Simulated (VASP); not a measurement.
Input of a VASP 6.6.1 run:

Contents of INCAR:

```
SYSTEM = B15HN16
ALGO     = Normal         ! electronic algorithm
EDIFF    = 1E-7           ! SCF threshold, eV
ENCUT    = 520            ! plane-wave cutoff, eV
GGA      = PE             ! functional
ISIF     = 2              ! what is computed and relaxed
ISMEAR   = 0              ! smearing method
ISPIN    = 2              ! spin polarisation
LASPH    = .True.         ! aspherical terms in the spheres
LCHARG   = .False.        ! write CHGCAR
LORBIT   = 11             ! projections on sites
LREAL    = Auto         
LWAVE    = .False.        ! write WAVECAR
MAGMOM   = 0 0 0 0 0 0 0 0 0 0 0 0 0 0 0 0 0.03 0.02 0.02 0.02 0.17 0.15 0.03 0.02 0.16 0.02 0 0.03 0.02 0 0 0 ! initial moments
NBANDS   = 89             ! bands
NELECT   = 127.0        
NELM     = 150            ! most SCF steps
NUPDOWN  = 1.0            ! fixed moment
PREC     = Accurate       ! precision mode
SIGMA    = 0.01           ! smearing width, eV
```

The input KPOINTS:

```
Automatic mesh
0
Gamma
  1 1 1
  0.25 0.25 0.25
```

POSCAR

```
B15HN16
1.0
   -3.6241103800      3.6241103800     -3.6241103800
    3.6241103800      3.6241103800      3.6241103800
    3.6241103800     -3.6241103800     -3.6241103800
B N H
15 16 1
Direct
   -0.0033719053     -0.0035602991     -0.0046592715
    0.0045664338      0.2505514575      0.7498176028
    0.0056855856      0.5024560893      0.5007074243
   -0.0030119491      0.7459801756      0.2467409475
    0.2509799812      0.0053497492      0.7521088033
    0.2505686295      0.5000041185      0.2545950222
    0.2499376734      0.7493571602     -0.0003561459
    0.5003185150      0.0045584468      0.5004354788
    0.5023905390      0.2507623430      0.2555764507
    0.4957389592      0.4951679979     -0.0030254150
    0.4948489799      0.7466261561      0.7450658010
    0.7459768664     -0.0031497565      0.2465746760
    0.7497602300      0.2497522058     -0.0007383211
    0.7468824344      0.4952204877      0.7447469993
    0.7495160973      0.7497082431      0.4996296908
   -0.0165647841     -0.0166076875      0.2330070250
   -0.0013888800      0.2492871700      0.0013683518
    0.0047089015      0.5019469501      0.7515339433
   -0.0016362407      0.7531076911      0.4995925415
    0.2497693945     -0.0017916088      0.0028869332
    0.2510608011      0.2504465716      0.7733720501
    0.2502455736      0.5228385747      0.5007104270
    0.2495268212      0.7515154004      0.2484387206
    0.5017242359      0.0045146006      0.7518427492
    0.5231133889      0.2506095645      0.5003445806
    0.5020047997      0.5015455570      0.2545208007
    0.4977753449      0.7486321035     -0.0013587061
    0.7517621532     -0.0014830401      0.4992504315
    0.7531123708      0.2497139861      0.2481519975
    0.7488897083      0.4976930214     -0.0013979585
    0.7485839834      0.7485048980      0.7472948313
    0.1487062742      0.1493493503      0.3970949145
```

Potentials or basis: VASP PAW PBE potentials, release 64 (B, N, H).

Launch:

```sh
$ cat potpaw_PBE.64/B/POTCAR potpaw_PBE.64/N/POTCAR potpaw_PBE.64/H/POTCAR > POTCAR
$ mpirun -np 1 vasp_std > vasp.out
```

**Question.** Estimate the largest force.

**Answer.** 0.041 eV/Å.

Forces on the atoms (eV/Å):
```
B    0.001  0.003  0.000
B    0.014 -0.008  0.002
B    0.003 -0.031  0.007
B    0.000  0.000 -0.004
B   -0.023 -0.006 -0.004
B   -0.004  0.017  0.011
B   -0.002 -0.006  0.003
B   -0.007 -0.012 -0.011
B   -0.014  0.011  0.037
B    0.010  0.013 -0.001
B    0.008  0.013 -0.022
B    0.001 -0.002  0.001
B   -0.003  0.004  0.000
B    0.023  0.006 -0.012
B    0.002 -0.002  0.005
N    0.020  0.017 -0.019
N    0.003 -0.001 -0.002
N   -0.005 -0.002  0.013
N   -0.006  0.002 -0.014
N    0.002  0.014  0.002
N   -0.007  0.004  0.017
N   -0.022  0.007 -0.007
N    0.005  0.003  0.004
N   -0.005 -0.005  0.002
N    0.005 -0.010  0.003
N   -0.008  0.000  0.000
N   -0.007 -0.003  0.002
N   -0.001  0.001  0.001
N    0.014 -0.005 -0.002
N   -0.005  0.000  0.007
N    0.002 -0.002  0.004
H    0.003 -0.020 -0.021
```

Caveat: the k points lie up to 1.23 Å⁻¹ apart; the cell carries a net charge on a neutralising background, which shifts energy and pressure; the total moment is fixed, so each spin has its own Fermi level.

Time and hardware: the PBE single point behind this (32 atoms in its input) needed 3.6 min (wall time) on one MPI rank of Intel Xeon Platinum 8488C (Sapphire Rapids). The host was shared with other jobs, which can slow a run.
